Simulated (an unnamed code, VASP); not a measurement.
## One calculation of BiB2As, two programs

Contents of POSCAR:

```
BiB2As
1.0
    3.6143511451      0.0000000000      0.0000000000
    0.0000000000      3.6143511451      0.0000000000
    0.0000000000      0.0000000000      5.1733838256
As B Bi
1 2 1
Direct
    0.0000000000      0.0000000000      0.0000000000
    0.0000000000      0.5000000000      0.7807602850
    0.5000000000      0.0000000000      0.2192397150
    0.5000000000      0.5000000000      0.5000000000
```

The input INCAR.step1:

```
  PREC = Accurate
  ENCUT = 520
  ISMEAR = 0
  SIGMA = 0.01
  LREAL = F
  LASPH = T
  NELM = 80
  NBANDS = 21
  GGA = PE
  ALGO = Normal
  EDIFF = 1E-4
  LWAVE = T
  LCHARG = F
```

INCAR.step2

```
  PREC = Accurate
  ENCUT = 520
  EDIFF = 1E-6
  ISMEAR = 0
  SIGMA = 0.01
  LREAL = F
  LASPH = T
  NELM = 80
  ALGO = Normal
  ISIF = 2
  LWAVE = F
  LCHARG = F
  METAGGA = R2SCAN
  LMIXTAU = T
  NBANDS = 21
  ISTART = 1
```

Contents of KPOINTS:

```
Automatic mesh
0
Gamma
  6 6 4
```

Input for the unnamed code:

```yaml
crystal:
  lattice:
    - [3.6143511451, 0.0, 0.0]
    - [0.0, 3.6143511451, 0.0]
    - [0.0, 0.0, 5.1733838256]
  atoms:
    - { symbol: As, position: [0.0, 0.0, 0.0] }
    - { symbol: B, position: [0.0, 0.5, 0.780760285] }
    - { symbol: Bi, position: [0.5, 0.5, 0.5] }
    - { symbol: B, position: [0.5, 0.0, 0.219239715] }
kpoints:
  mp_grid: { grid: [6, 6, 4] }
hamiltonian:
  xc: r2scan
scf:
  occupations: { method: fixed }
  n_extra_bands: 5
output:
  forces: true
  stress: true
  eigenvalues: true
```

Alike in both runs: task single point; functional r2SCAN; k mesh 6 × 6 × 4; no spin polarisation.

|  | VASP | unnamed code |
| --- | --- | --- |
| version | VASP 6.6.1 | unnamed code |
| potentials or method | VASP PAW PBE potentials, release 64 (As, B, Bi_d) | plane waves, PAW |
| plane-wave cutoff (eV) | 520 | 500 |
| occupations | gaussian, width 0.01 eV | fixed |
| valence electrons in the cell | 26 | 36 |

```csv
,VASP,unnamed code,unnamed code less VASP
gap on the k mesh at the Fermi level (eV),0.49,0.50,+0.003
pressure (GPa),0.0,0.0,+0.02
rms of the force components (eV/Å),0.004,0.000,-0.0043
```

VASP's potentials were made for PBE, not for r2SCAN. VASP's potentials hold 26 valence electrons a cell and the unnamed code's 36, so a difference there can come from the potentials and not from the codes.

Neither program's run includes spin-orbit coupling.

Time and hardware:

- unnamed code: 6.5 s of wall time on 2 threads of an Arm Neoverse V1, started by `dft run input.yaml --threads 2 --pin off --max-ram 2764MiB --backend cpu --events-out ev --progress --plain --runs-dir out`.

Each time is that of a single run on a shared host, so it is rough. A time includes anything else that the run computed. The unnamed code was a development build. These times show the scale of the cost.
